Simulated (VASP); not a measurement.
# Si2P (I4/mmm) in VASP: single point with PBE

Aim: the single point of Si2P with PBE.

Everything below comes from runs of VASP 6.6.1. Logs are shortened: lines on timing, memory, paths and dates and some standing lists are left out, and cuts for length are marked.

## (1) The cell of the first run

Symmetry: I4/mmm, No. 139, tetragonal system. The conventional cell has a = 3.076 Å, b = 3.076 Å, c = 9.174 Å, α = 90.00°, β = 90.00°, γ = 90.00°. Si (site symmetry 4mm) has 5 P at 2.60 to 3.17 Å and 9 Si at 2.79 to 3.08 Å within 3.4 Å. Within 3.4 Å of P (site symmetry 4/mmm) lie 10 Si at 2.60 to 3.17 Å and 4 P at 3.08 Å.

The cell was generated, and may not be a known phase.

## (2) Single point, PBE

INCAR

```
PREC     = Accurate       # precision mode
ENCUT    = 500            # plane-wave cutoff, eV
EDIFF    = 1E-6           # SCF threshold, eV
ISMEAR   = 0              # smearing method
SIGMA    = 0.2            # smearing width, eV
LREAL    = F              # projectors in reciprocal space
LASPH    = T              # aspherical terms in the spheres
NELM     = 120            # most SCF steps
ALGO     = Normal         # electronic algorithm
ISIF     = 2              # what is computed and relaxed
LWAVE    = F              # write WAVECAR
LCHARG   = F              # write CHGCAR
GGA      = PE             # functional
NBANDS   = 14             # bands
GGA_COMPAT= F
```

KPOINTS

```
Automatic mesh
0
Gamma
  9 9 9
```

POSCAR

```
Si2P
1.0
   -1.5381113662      1.5381113662      4.5867822018
    1.5381113662     -1.5381113662      4.5867822018
    1.5381113662      1.5381113662     -4.5867822018
Si P
2 1
Direct
    0.3455983843      0.3455983843      0.0000000000
    0.6544016157      0.6544016157      0.0000000000
    0.0000000000      0.0000000000      0.0000000000
```

Potentials or basis: VASP PAW PBE potentials, release 64 (Si, P).

Run with:

```sh
$ cat potpaw_PBE.64/Si/POTCAR potpaw_PBE.64/P/POTCAR > POTCAR
$ mpirun -np 1 vasp_std > vasp.out
```

OUTCAR:

```text
PREC = Accurate
   ENCUT = 500
   EDIFF = 1E-6
   ISMEAR = 0
   LREAL = F
   LASPH = T
   NELM = 120
   ISIF = 2
   GGA = PE

 ion  position               nearest neighbor table
   1  0.346  0.346  0.000-   3 2.60   3 2.60   3 2.60   3 2.60   2 2.79   2 2.79   2 2.79   2 2.79
                             2 2.83
   2  0.654  0.654  0.000-   3 2.60   3 2.60   3 2.60   3 2.60   1 2.79   1 2.79   1 2.79   1 2.79
                             1 2.83
   3  0.000  0.000  0.000-   2 2.60   1 2.60   2 2.60   1 2.60   2 2.60   1 2.60   1 2.60   2 2.60

  LATTYP: Found a body centered tetragonal cell.
 ALAT       =     3.0762227324
 C/A-ratio  =     2.9820871899

  Lattice vectors:

 A1 = (  -1.5381113662,   1.5381113662,   4.5867822018)
 A2 = (   1.5381113662,  -1.5381113662,   4.5867822018)
 A3 = (   1.5381113662,   1.5381113662,  -4.5867822018)

Analysis of symmetry for initial positions (statically):
=====================================================================
 Subroutine PRICEL returns:
 Original cell was already a primitive cell.

 Routine SETGRP: Setting up the symmetry group for a
 body centered tetragonal supercell.

 Subroutine GETGRP returns: Found 16 space group operations
 (whereof 16 operations were pure point group operations)
 out of a pool of 16 trial point group operations.

The static configuration has the point symmetry D_4h.

Analysis of symmetry for dynamics (positions and initial velocities):
=====================================================================
 Subroutine PRICEL returns:
 Original cell was already a primitive cell.

 Routine SETGRP: Setting up the symmetry group for a
 body centered tetragonal supercell.

 Subroutine GETGRP returns: Found 16 space group operations
 (whereof 16 operations were pure point group operations)
 out of a pool of 16 trial point group operations.

The dynamic configuration has the point symmetry D_4h.

 Subroutine INISYM returns: Found 16 space group operations
 (whereof 16 operations are pure point group operations),
 and found     1 'primitive' translations

----------------------------------------------------------------------------------------

                                     Primitive cell

  volume of cell :      43.4054

  direct lattice vectors                    reciprocal lattice vectors
    -1.538111366  1.538111366  4.586782202     0.000000000  0.325073991  0.109008882
     1.538111366 -1.538111366  4.586782202     0.325073991  0.000000000  0.109008882
     1.538111366  1.538111366 -4.586782202     0.325073991  0.325073991  0.000000000

  length of vectors
     5.076430253  5.076430253  5.076430253     0.342864457  0.342864457  0.459724046

  position of ions in fractional coordinates (direct lattice)
     0.345598384  0.345598384  0.000000000
     0.654401616  0.654401616  0.000000000
     0.000000000  0.000000000  0.000000000

  ion indices of the primitive-cell ions
   primitive index   ion index
                 1           1
                 2           2
                 3           3

----------------------------------------------------------------------------------------

 KPOINTS: Automatic mesh

Automatic generation of k-mesh.
 Grid dimensions read from file:
 generate k-points for:    9    9    9

 Generating k-lattice:

  Cartesian coordinates                     Fractional coordinates (reciprocal lattice)
     0.000000000  0.036119332  0.012112098     0.111111111 -0.000000000  0.000000000
     0.036119332  0.000000000  0.012112098    -0.000000000  0.111111111  0.000000000
     0.036119332  0.036119332  0.000000000     0.000000000  0.000000000  0.111111111

  Length of vectors
     0.038096051  0.038096051  0.051080450

  Shift w.r.t. Gamma in fractional coordinates (k-lattice)
     0.000000000  0.000000000  0.000000000

 Subroutine IBZKPT returns following result:
 ===========================================

 Found     75 irreducible k-points:

 Following reciprocal coordinates:
            Coordinates               Weight
  0.000000  0.000000  0.000000      1.000000
  0.111111 -0.000000  0.000000      8.000000
  0.222222 -0.000000  0.000000      8.000000
  0.333333 -0.000000  0.000000      8.000000
  0.444444 -0.000000  0.000000      8.000000
  0.111111  0.111111  0.000000      8.000000
[... 16 lines left out ...]
 -0.333333  0.333333  0.000000      4.000000
  0.444444  0.444444  0.000000      8.000000
 [... further k-points ...]
   k-points           NKPTS =     75   k-points in BZ     NKDIM =     75   number of bands    NBANDS=     14
   number of dos      NEDOS =    301   number of ions     NIONS =      3
   total plane-waves  NPLWV =  64000
   dimension x,y,z NGX =    40 NGY =   40 NGZ =   40
   dimension x,y,z NGXF=    80 NGYF=   80 NGZF=   80
   ions per type =               2   1
   NGX,Y,Z   is equivalent  to a cutoff of  13.10, 13.10, 13.10 a.u.
   NGXF,Y,Z  is equivalent  to a cutoff of  26.20, 26.20, 26.20 a.u.
 SYSTEM =  unknown system
   PREC   = accura    normal or accurate (medium, high low for compatibility)
   ISTART =      0    job   : 0-new  1-cont  2-samecut
   ICHARG =      2    charge: 1-file 2-atom 10-const
   ISPIN  =      1    spin polarized calculation?
   LNONCOLLINEAR =      F non collinear calculations
   LSORBIT =      F    spin-orbit coupling
   LASPH  =      T    aspherical Exc in radial PAW
   ENCUT  =  500.0 eV  36.75 Ry    6.06 a.u.   9.26  9.26  9.26*2*pi/ulx,y,z
   NELM   =    120;   NELMIN=  2; NELMDL= -5     # of ELM steps
   EDIFF  = 0.1E-05   stopping-criterion for ELM
   LREAL  =      F    real-space projection
   EDIFFG = 0.1E-04   stopping-criterion for IOM
   NSW    =      0    number of steps for IOM
   IBRION =     -1    ionic relax: 0-MD 1-quasi-New 2-CG
   NFREE  =      0    steps in history (QN), initial steepest desc. (CG)
   ISIF   =      2    stress and relaxation
   ISYM   =      2    0-nonsym 1-usesym 2-fastsym
   POTIM  = 0.5000    time-step for ionic-motion
   TEBEG  =    0.0;   TEEND  =   0.0 temperature during run
   PSTRESS=    0.0 pullay stress
   NELECT =      13.0000    total number of electrons
   NUPDOWN=      -1.0000    fix difference up-down
   EMIN   =  10.00;   EMAX   =-10.00  energy-range for DOS
   EFERMI =   0.00;   METHOD = LEGACY
   ISMEAR =     0;   SIGMA  =   0.20  broadening in eV -4-tet -1-fermi 0-gaus
   EFERMI_NEDOS =   21; number of points for ismear=-14 and -15
   IALGO  =     38    algorithm
   IMIX   =      4    mixing-type and parameters
     AMIX     =   0.40;   BMIX     =  1.00
     AMIX_MAG =   1.60;   BMIX_MAG =  1.00
  volume/ion in A,a.u.               =      14.47        97.64
  Fermi-wavevector in a.u.,A,eV,Ry     =   1.095321  2.069856 16.323290  1.199728
  Thomas-Fermi vector in A             =   2.231642
   LORBIT       =      0    0 simple, 1 ext, 2 COOP (PROOUT), +10 PAW based schemes
   GGA     = PE    functional components
   LHFCALC =     F    Hartree Fock is set to
   AEXX    =    0.0000 exact exchange contribution
   IVDW    =     0    specifies the selected vdW correction
   LEPSILON=     F    determine dielectric tensor
   LRPA    =     F    only Hartree local field effects (RPA)
 non-spin polarized calculation
 Gauss-broadening in eV      SIGMA  =   0.20
  energy-cutoff  :      500.00
  volume of cell :       43.41
 maximum number of plane-waves:      1115
 NGX is ok and might be reduce to    40

 number of electron      13.0000000 magnetization

 Free energy of the ion-electron system (eV)
  ---------------------------------------------------
  ext. energy  EPLUGINS =         0.00000000
  ---------------------------------------------------
  free energy    TOTEN  =       -14.79225854 eV

  energy without entropy =      -14.76921283  energy(sigma->0) =      -14.78073569

 E-fermi :   9.9949     XC(G=0): -11.2788

 val. band max:        9.9456522639   @ k =   0.3333   0.3333   0.0000
 cond. band min:       9.9966864687   @ k =   0.4444   0.1111   0.0000
 fundamental gap:      0.0510342048
 Fermi energy:         9.9948531167

 k-point     1 :       0.0000    0.0000    0.0000
  band No.  band energies     occupation
      1      -5.3479      2.00000
      2       1.8032      2.00000
      3       1.8947      2.00000
      4       8.8787      2.00000
      5       8.8787      2.00000
      6      10.5441      0.00010
      7      11.5011      0.00000
      8      11.5011      0.00000
      9      12.5992      0.00000
     10      13.4800      0.00000
     11      14.5976      0.00000
     12      19.9827      0.00000
     13      19.9827      0.00000
     14      20.0636      0.00000

 k-point     2 :       0.1111   -0.0000    0.0000
  band No.  band energies     occupation
      1      -5.1467      2.00000
      2       1.3323      2.00000
      3       2.7483      2.00000
      4       6.9872      2.00000
      5       9.0099      2.00000
      6       9.4028      1.99997
      7      11.5516      0.00000
      8      11.7325      0.00000
      9      13.5607      0.00000
     10      14.6805      0.00000
     11      16.3619      0.00000
     12      18.5655      0.00000
     13      18.6054      0.00000
     14      19.5146      0.00000

 k-point     3 :       0.2222   -0.0000    0.0000
  band No.  band energies     occupation
      1      -4.5472      2.00000
      2       1.2071      2.00000
      3       3.7639      2.00000
      4       4.7257      2.00000
      5       7.0438      2.00000
      6       9.4066      1.99997
      7      12.2447      0.00000
      8      12.4066      0.00000
      9      14.3990      0.00000
     10      15.8585      0.00000
     11      16.5948      0.00000
     12      17.2616      0.00000
     13      18.5119      0.00000
     14      19.2021      0.00000

 k-point     4 :       0.3333   -0.0000    0.0000
  band No.  band energies     occupation
      1      -3.5674      2.00000
      2       1.2975      2.00000
      3       2.1541      2.00000
      4       5.0073      2.00000
      5       5.9155      2.00000
      6      10.0572      0.65928
      7      12.7479      0.00000
      8      13.3088      0.00000
      9      13.4105      0.00000
     10      14.8204      0.00000
     11      15.5358      0.00000
     12      16.7676      0.00000
     13      18.8548      0.00000
     14      20.0201      0.00000

 k-point     5 :       0.4444   -0.0000    0.0000
  band No.  band energies     occupation
      1      -2.3067      2.00000
      2      -0.1444      2.00000
      3       2.3317      2.00000
      4       3.5149      2.00000
      5       7.8647      2.00000
      6      10.3910      0.00509
      7      10.8119      0.00000
      8      13.1988      0.00000
      9      14.0818      0.00000
     10      14.9258      0.00000
     11      15.3535      0.00000
[... 276 lines left out ...]
 k-point    22 :      -0.4444    0.3333    0.0000
  band No.  band energies     occupation
      1      -0.9494      2.00000
      2       1.7368      2.00000
      3       4.1021      2.00000
      4       4.8132      2.00000
      5       5.8627      2.00000
      6       6.2756      2.00000
      7       7.2241      2.00000
      8       7.4748      2.00000
      9      12.0602      0.00000
     10      13.2696      0.00000
     11      14.5630      0.00000
     12      16.9072      0.00000
     13      18.7658      0.00000
     14      20.5383      0.00000

 k-point    23 :      -0.3333    0.3333    0.0000
  band No.  band energies     occupation
      1      -2.1073      2.00000
      2       2.9060      2.00000
      3       4.3856      2.00000
      4       5.1367      2.00000
      5       5.5555      2.00000
      6       5.7374      2.00000
      7       6.3845      2.00000
      8       8.0081      2.00000
      9      14.1088      0.00000
     10      14.6206      0.00000
     11      15.9524      0.00000
     12      17.8445      0.00000
     13      18.4470      0.00000
     14      20.0027      0.00000

 k-point    24 :       0.4444    0.4444    0.0000
  band No.  band energies     occupation
      1       0.3853      2.00000
      2       2.4631      2.00000
      3       2.8523      2.00000
      4       3.7637      2.00000
      5       4.8800      2.00000
      6       7.0734      2.00000
      7       8.2432      2.00000
      8       9.0550      2.00000
      9       9.6175      1.99238
     10      10.4643      0.00090
     11      14.0470      0.00000
     12      16.6294      0.00000
     13      18.4240      0.00000
     14      20.3080      0.00000

 [... further k-points ...]

------------------------ aborting loop because EDIFF is reached ----------------------------------------

  FORCE on cell =-STRESS in cart. coord.  units (eV):
  Direction    XX          YY          ZZ          XY          YZ          ZX
  --------------------------------------------------------------------------------------
  -------------------------------------------------------------------------------------
  Total       -0.0484762     -0.0484762      0.0004479      0.0000000      0.0000000      0.0000000
  in kB       -1.7893503     -1.7893503      0.0165339      0.0000000      0.0000000      0.0000000
  external PRESSURE =      -1.1873889 kB  Pullay stress =       0.0000000 kB

 VOLUME and BASIS-vectors are now :
 -----------------------------------------------------------------------------
  energy-cutoff  :      500.00
  volume of cell :       43.41
      direct lattice vectors                 reciprocal lattice vectors
    -1.538111366  1.538111366  4.586782202     0.000000000  0.325073991  0.109008882
     1.538111366 -1.538111366  4.586782202     0.325073991  0.000000000  0.109008882
     1.538111366  1.538111366 -4.586782202     0.325073991  0.325073991  0.000000000

 POSITION                                       TOTAL-FORCE (eV/Angst)
 -----------------------------------------------------------------------------------
      0.00000      0.00000      3.17037        -0.000000     -0.000000      0.008579
      0.00000      0.00000      6.00320        -0.000000     -0.000000     -0.008579
      0.00000      0.00000      0.00000         0.000000      0.000000      0.000000
 -----------------------------------------------------------------------------------
    total drift:                               -0.000000      0.000000      0.000000

  FREE ENERGIE OF THE ION-ELECTRON SYSTEM (eV)
  ---------------------------------------------------
  free  energy   TOTEN  =       -14.7922585448 eV

  energy  without entropy=      -14.7692128304  energy(sigma->0) =      -14.78073569
```

Run time: 66 s. Hardware: 1 thread of Intel Xeon 8481C, shared host; peak memory 0.24 GiB.

Results:

```yaml
Free_energy: -14.7923 eV
Pressure: -0.1 GPa
Largest_force: 0.009 eV/Å
Band_gap_on_the_k_mesh: zero (an odd number of electrons rules out a gap without spin polarisation)
```

Forces in eV/Å, atoms in the order of the input:
```
Si   0.000  0.000  0.009
Si   0.000  0.000 -0.009
P    0.000  0.000  0.000
```

Stress tensor (GPa, compression positive):
```
-0.18  0.00  0.00
 0.00 -0.18  0.00
 0.00  0.00  0.00
```

Caveat: an odd number of electrons without spin polarisation forces a metal; a magnetic or distorted state may lie lower.

The gap in the log of VASP goes by the Fermi energy; the results here count the filled bands.